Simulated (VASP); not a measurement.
# KMgF3 (P1) in VASP: relaxation of cell and atoms with PBE

Aim: the relaxation of cell and atoms of KMgF3 with PBE.

All numbers are computed with VASP 6.6.1; they aren't measurements. Logs are shortened: lines on timing, memory, paths and dates and some standing lists are left out, and cuts for length are marked.

## Step 1: The cell of the first run

The typed cell holds 10 atoms: a = 4.099 Å, b = 4.027 Å, c = 8.153 Å, α = 89.86°, β = 89.08°, γ = 92.27°.

## Step 2: Relaxation of cell and atoms, PBE

File INCAR:

```
SYSTEM = KMgF3
ALGO     = Normal         ! electronic algorithm
EDIFF    = 1E-6           ! SCF threshold, eV
EDIFFG   = -0.025         ! ionic threshold
ENCUT    = 600            ! plane-wave cutoff, eV
GGA      = PE             ! functional
IBRION   = 2              ! ionic algorithm
ISIF     = 3              ! what is computed and relaxed
ISMEAR   = 0              ! smearing method
LASPH    = .True.         ! aspherical terms in the spheres
LCHARG   = .False.        ! write CHGCAR
LREAL    = .False.        ! projectors in reciprocal space
LWAVE    = .False.        ! write WAVECAR
NELM     = 60             ! most SCF steps
NSW      = 80             ! ionic steps
PREC     = Accurate       ! precision mode
SIGMA    = 0.1            ! smearing width, eV
```

File KPOINTS:

```
k-points
0
Gamma
  4 4 2
  0 0 0
```

File POSCAR:

```
KMgF3
1.0
   -4.0981435211     -0.0327753553      0.0805725365
    0.0805725365     -0.0051472832     -4.0266441248
   -0.0655507105     -8.1524392550     -0.0102945664
K Mg F
2 2 6
Direct
    0.5173582853      0.4891761689      0.7515679454
    0.5051856128      0.5171576330      0.2538368634
    0.9959720314      0.0175618063      0.5003249389
    0.9916000870      0.0096254346      0.9908011815
    0.4962622242      0.9952891436      1.0122720813
    0.5036111423      0.9807432272      0.4991216600
    1.0043806450      1.0087226583      0.7481391546
    0.9923876758      0.9782924456      0.2457975515
    0.9946711024      0.4904595728      0.9939252998
    0.9985711938      0.5129719097      0.5042133235
```

Potentials or basis: VASP PAW PBE potentials, release 64 (K_sv, Mg, F).

Run with:

```console
> cat potpaw_PBE.64/K_sv/POTCAR potpaw_PBE.64/Mg/POTCAR potpaw_PBE.64/F/POTCAR > POTCAR
> mpirun -np 1 vasp_std > vasp.out
```

OUTCAR:

```text
SYSTEM = KMgF3
   EDIFF = 1E-6
   EDIFFG = -0.025
   ENCUT = 600
   GGA = PE
   IBRION = 2
   ISIF = 3
   ISMEAR = 0
   LASPH = .True.
   LREAL = .False.
   NELM = 60
   NSW = 80
   PREC = Accurate

 ion  position               nearest neighbor table
   1  0.517  0.489  0.752-  10 2.80   7 2.80   9 2.80   7 2.83   7 2.83   6 2.86   4 3.42   4 3.42
                             4 3.43   3 3.44   3 3.48   3 3.49   4 3.62   3 3.71
   2  0.505  0.517  0.254-   8 2.67   6 2.74   5 2.75   3 3.46   3 3.46   4 3.47   3 3.54   3 3.56
                             4 3.60   4 3.61   4 3.66
   3  0.996  0.018  0.500-  10 2.00   6 2.02   7 2.02  10 2.03   8 2.08   6 2.09   1 3.44   2 3.46
                             2 3.46   1 3.48   1 3.49   2 3.54   2 3.56   1 3.71
   4  0.992  0.010  0.991-   9 1.94   7 1.98   5 2.03   5 2.08   8 2.08   9 2.09   1 3.42   1 3.42
                             1 3.43   2 3.47   2 3.60   2 3.61   1 3.62   2 3.66
   5  0.496  0.995  0.012-   4 2.03   4 2.08   2 2.75
   6  0.504  0.981  0.499-   3 2.02   3 2.09   2 2.74   1 2.86
   7  0.004  0.009  0.748-   4 1.98   3 2.02   1 2.80   1 2.83   1 2.83
   8  0.992  0.978  0.246-   3 2.08   4 2.08   2 2.67
   9  0.995  0.490  0.994-   4 1.94   4 2.09   1 2.80
  10  0.999  0.513  0.504-   3 2.00   3 2.03   1 2.80

  LATTYP: Found a triclinic cell.
 ALAT       =     4.0274534555
 B/A-ratio  =     1.3982781851
 C/A-ratio  =     2.4815252806
 COS(alpha) =     0.0005538950
 COS(beta)  =     0.4211786207
 COS(gamma) =     0.6863095157

  Lattice vectors:

 A1 = (  -0.0805725365,   0.0051472832,   4.0266441248)
 A2 = (   4.0175709846,   0.0379226385,   3.9460715883)
 A3 = (  -4.1131653471,   8.1248111829,   4.1175112277)

Analysis of symmetry for initial positions (statically):
=====================================================================
 Subroutine PRICEL returns:
 Original cell was already a primitive cell.

 Routine SETGRP: Setting up the symmetry group for a
 triclinic supercell.

 Subroutine GETGRP returns: Found  1 space group operations
 (whereof  1 operations were pure point group operations)
 out of a pool of  2 trial point group operations.

The static configuration has the point symmetry C_1 .

Analysis of symmetry for dynamics (positions and initial velocities):
=====================================================================
 Subroutine PRICEL returns:
 Original cell was already a primitive cell.

 Routine SETGRP: Setting up the symmetry group for a
 triclinic supercell.

 Subroutine GETGRP returns: Found  1 space group operations
 (whereof  1 operations were pure point group operations)
 out of a pool of  2 trial point group operations.

The dynamic configuration has the point symmetry C_1 .

 Subroutine INISYM returns: Found  1 space group operations
 (whereof  1 operations are pure point group operations),
 and found     1 'primitive' translations

----------------------------------------------------------------------------------------

                                     Primitive cell

  volume of cell :     134.4678

  direct lattice vectors                    reciprocal lattice vectors
    -4.098143521 -0.032775355  0.080572536    -0.244124766  0.001969087 -0.004887417
     0.080572536 -0.005147283 -4.026644125    -0.004887417  0.000353023 -0.248444009
    -0.065550710 -8.152439255 -0.010294566     0.000984544 -0.122670813  0.000176511

  length of vectors
     4.099066537  4.027453455  8.152709285     0.244181624  0.248492328  0.122674891

  position of ions in fractional coordinates (direct lattice)
     0.517358285  0.489176169  0.751567945
     0.505185613  0.517157633  0.253836863
     0.995972031  0.017561806  0.500324939
     0.991600087  0.009625435  0.990801181
     0.496262224  0.995289144  0.012272081
     0.503611142  0.980743227  0.499121660
     0.004380645  0.008722658  0.748139155
     0.992387676  0.978292446  0.245797551
     0.994671102  0.490459573  0.993925300
     0.998571194  0.512971910  0.504213323

  ion indices of the primitive-cell ions
   primitive index   ion index
                 1           1
                 2           2
                 3           3
                 4           4
                 5           5
                 6           6
                 7           7
                 8           8
                 9           9
                10          10

----------------------------------------------------------------------------------------

 KPOINTS: k-points

Automatic generation of k-mesh.
 Grid dimensions read from file:
 generate k-points for:    4    4    2

 Generating k-lattice:

  Cartesian coordinates                     Fractional coordinates (reciprocal lattice)
    -0.061031192  0.000492272 -0.001221854     0.250000000  0.000000000 -0.000000000
    -0.001221854  0.000088256 -0.062111002    -0.000000000  0.250000000  0.000000000
     0.000492272 -0.061335407  0.000088256    -0.000000000 -0.000000000  0.500000000

  Length of vectors
     0.061045406  0.062123082  0.061337446

  Shift w.r.t. Gamma in fractional coordinates (k-lattice)
     0.000000000  0.000000000  0.000000000

 Subroutine IBZKPT returns following result:
 ===========================================

 Found     20 irreducible k-points:

 Following reciprocal coordinates:
            Coordinates               Weight
  0.000000  0.000000  0.000000      1.000000
  0.250000  0.000000 -0.000000      2.000000
  0.500000  0.000000 -0.000000      1.000000
 -0.000000  0.250000  0.000000      2.000000
  0.250000  0.250000 -0.000000      2.000000
  0.500000  0.250000 -0.000000      2.000000
[... 12 lines left out ...]
  0.250000  0.500000  0.500000      2.000000
  0.500000  0.500000  0.500000      1.000000
   k-points           NKPTS =     20   k-points in BZ     NKDIM =     20   number of bands    NBANDS=     38
   number of dos      NEDOS =    301   number of ions     NIONS =     10
   total plane-waves  NPLWV =  80640
   dimension x,y,z NGX =    36 NGY =   32 NGZ =   70
   dimension x,y,z NGXF=    72 NGYF=   64 NGZF=  140
   ions per type =               2   2   6
   NGX,Y,Z   is equivalent  to a cutoff of  14.60, 13.21, 14.27 a.u.
   NGXF,Y,Z  is equivalent  to a cutoff of  29.20, 26.42, 28.55 a.u.
 SYSTEM =  KMgF3
   PREC   = accura    normal or accurate (medium, high low for compatibility)
   ISTART =      0    job   : 0-new  1-cont  2-samecut
   ICHARG =      2    charge: 1-file 2-atom 10-const
   ISPIN  =      1    spin polarized calculation?
   LNONCOLLINEAR =      F non collinear calculations
   LSORBIT =      F    spin-orbit coupling
   LASPH  =      T    aspherical Exc in radial PAW
   ENCUT  =  600.0 eV  44.10 Ry    6.64 a.u.   8.19  8.04 16.28*2*pi/ulx,y,z
   NELM   =     60;   NELMIN=  2; NELMDL= -5     # of ELM steps
   EDIFF  = 0.1E-05   stopping-criterion for ELM
   LREAL  =      F    real-space projection
   EDIFFG = -.3E-01   stopping-criterion for IOM
   NSW    =     80    number of steps for IOM
   IBRION =      2    ionic relax: 0-MD 1-quasi-New 2-CG
   NFREE  =      1    steps in history (QN), initial steepest desc. (CG)
   ISIF   =      3    stress and relaxation
   ISYM   =      2    0-nonsym 1-usesym 2-fastsym
   POTIM  = 0.5000    time-step for ionic-motion
   TEBEG  =    0.0;   TEEND  =   0.0 temperature during run
   PSTRESS=    0.0 pullay stress
   NELECT =      64.0000    total number of electrons
   NUPDOWN=      -1.0000    fix difference up-down
   EMIN   =  10.00;   EMAX   =-10.00  energy-range for DOS
   EFERMI =   0.00;   METHOD = LEGACY
   ISMEAR =     0;   SIGMA  =   0.10  broadening in eV -4-tet -1-fermi 0-gaus
   EFERMI_NEDOS =   21; number of points for ismear=-14 and -15
   IALGO  =     38    algorithm
   IMIX   =      4    mixing-type and parameters
     AMIX     =   0.40;   BMIX     =  1.00
     AMIX_MAG =   1.60;   BMIX_MAG =  1.00
  volume/ion in A,a.u.               =      13.45        90.74
  Fermi-wavevector in a.u.,A,eV,Ry     =   1.278190  2.415429 22.228784  1.633770
  Thomas-Fermi vector in A             =   2.410747
   LORBIT       =      0    0 simple, 1 ext, 2 COOP (PROOUT), +10 PAW based schemes
   GGA     = PE    functional components
   LHFCALC =     F    Hartree Fock is set to
   AEXX    =    0.0000 exact exchange contribution
   IVDW    =     0    specifies the selected vdW correction
   LEPSILON=     F    determine dielectric tensor
   LRPA    =     F    only Hartree local field effects (RPA)
 conjugate gradient relaxation of ions
 non-spin polarized calculation
 Gauss-broadening in eV      SIGMA  =   0.10
  energy-cutoff  :      600.00
  volume of cell :      134.47
 maximum number of plane-waves:      4512
 NGX is ok and might be reduce to    36
   NGX = 17   NGY = 17   NGZ = 33

--------------------------------------- Ionic step        1  -------------------------------------------

 number of electron      63.9999997 magnetization

 Free energy of the ion-electron system (eV)
  ---------------------------------------------------
  ext. energy  EPLUGINS =         0.00000000
  ---------------------------------------------------
  free energy    TOTEN  =       -48.71277259 eV

  energy without entropy =      -48.71277259  energy(sigma->0) =      -48.71277259

------------------------ aborting loop because EDIFF is reached ----------------------------------------

  FORCE on cell =-STRESS in cart. coord.  units (eV):
  Direction    XX          YY          ZZ          XY          YZ          ZX
  --------------------------------------------------------------------------------------
  -------------------------------------------------------------------------------------
  Total       -1.1664722     -0.8562152      0.1907473     -0.5614409     -0.0754099      1.4611996
  in kB      -13.8984606    -10.2017626      2.2727451     -6.6895413     -0.8985049     17.4101239
  external PRESSURE =      -7.2758260 kB  Pullay stress =       0.0000000 kB
[... 337 lines left out ...]
  energy  without entropy=      -48.9185912432  energy(sigma->0) =      -48.91859124

--------------------------------------- Ionic step        9  -------------------------------------------

 number of electron      64.0000013 magnetization

 Free energy of the ion-electron system (eV)
  ---------------------------------------------------
  ext. energy  EPLUGINS =         0.00000000
  ---------------------------------------------------
  free energy    TOTEN  =       -48.91896988 eV

  energy without entropy =      -48.91896988  energy(sigma->0) =      -48.91896988

 E-fermi :  -1.3008     XC(G=0):  -9.4809

 val. band max:       -1.8068717926   @ k =   0.5000   0.5000  -0.0000
 cond. band min:       5.1936151764   @ k =   0.0000   0.0000   0.0000
 fundamental gap:      7.0004869691
 Fermi energy:        -1.3007895991

 k-point     1 :       0.0000    0.0000    0.0000
  band No.  band energies     occupation
      1     -27.5443      2.00000
      2     -27.5220      2.00000
      3     -21.8198      2.00000
      4     -21.6704      2.00000
      5     -21.3869      2.00000
      6     -21.2204      2.00000
[... 846 lines left out ...]
  FREE ENERGIE OF THE ION-ELECTRON SYSTEM (eV)
  ---------------------------------------------------
  free  energy   TOTEN  =       -48.9189698766 eV

  energy  without entropy=      -48.9189698766  energy(sigma->0) =      -48.91896988

 reached required accuracy - stopping structural energy minimisation
```

It took 11 min on 1 thread of Oxide Virtual Turin-like, shared host; peak memory 0.31 GiB.

What came out:

- Free energy: -48.9190 eV
- Relaxed volume: 13.20 Å³/atom
- Relaxed cell: a = 4.042 Å, b = 4.039 Å, c = 8.083 Å, α = 90.01°, β = 89.98°, γ = 90.09°
- Space group after relaxing (to 0.1 Å): Pm-3m (No. 221)
- Energy gained by relaxing: 20.6 meV/atom
- Ionic steps: 9
- Pressure after relaxing: 0.1 GPa
- Largest force after relaxing: 0.025 eV/Å
- Band gap on the k mesh: 7.00 eV

Forces on the atoms (eV/Å):
```
K    0.014 -0.002 -0.008
K   -0.005  0.004  0.014
Mg  -0.002  0.001 -0.022
Mg   0.000  0.016 -0.003
F   -0.001  0.004 -0.011
F    0.005  0.000  0.017
F    0.002  0.006 -0.003
F   -0.005 -0.009  0.008
F   -0.012 -0.015  0.016
F    0.003 -0.005 -0.008
```

Step by step:
```
step  energy change (eV)  largest force (eV/Å)  pressure (GPa)  volume (Å³)
   1              0.0000                1.0495           -0.73       134.47
   2             -0.1179                0.3517           -0.40       133.27
   3             -0.1524                0.3972            0.12       132.18
   4             -0.1825                0.2002            0.11       132.10
   5             -0.1950                0.1047            0.13       132.01
   6             -0.2005                0.0947           -0.04       132.29
   7             -0.2028                0.1016           -0.21       132.62
   8             -0.2058                0.0396            0.00       132.20
   9             -0.2062                0.0247            0.11       131.98
```

Final structure:
```
K Mg F
1.0
    -4.04206   -0.00076    0.00307
     0.00302    0.00039   -4.03945
    -0.00162   -8.08344    0.00066
K Mg F
2 2 6
Direct
  0.50172 0.49877 0.75002
  0.49925 0.50152 0.25013
  0.00049 0.99925 0.50005
  0.99947 0.00006 0.00019
  0.49934 0.99934 0.00039
  0.50059 0.00092 0.50001
  0.00041 0.99951 0.75007
  0.99953 0.00067 0.24994
  0.99831 0.50031 0.99945
  0.00090 0.49964 0.49975
```

Levels at points of the mesh, in eV from the valence-band top:
```tsv
k point	band 28	band 29	band 30	band 31	band 32	band 33	band 34	band 35	band 36	band 37
(0.00, 0.00, 0.00)	-0.51	-0.50	-0.32	-0.32	-0.32	7.00	9.86	10.02	10.03	10.03
(0.50, 0.00, 0.00)	-0.81	-0.81	-0.51	-0.50	-0.02	9.86	10.03	10.67	11.01	11.49
(0.00, 0.50, 0.00)	-0.82	-0.81	-0.51	-0.50	-0.02	9.86	10.03	10.67	11.02	11.49
(0.50, 0.50, 0.00)	-0.86	-0.02	0.00	0.00	0.00	10.28	10.28	10.29	10.67	11.49
(0.00, 0.00, 0.50)	-0.69	-0.42	-0.42	-0.42	-0.41	7.99	7.99	10.49	10.50	10.52
(0.50, 0.00, 0.50)	-0.70	-0.63	-0.63	-0.26	-0.26	10.36	10.36	10.52	10.53	11.53
(0.00, 0.50, 0.50)	-0.70	-0.63	-0.63	-0.26	-0.26	10.36	10.36	10.52	10.53	11.53
(0.50, 0.50, 0.50)	-0.30	-0.29	-0.29	-0.01	-0.01	10.48	10.48	10.91	10.92	10.92
```
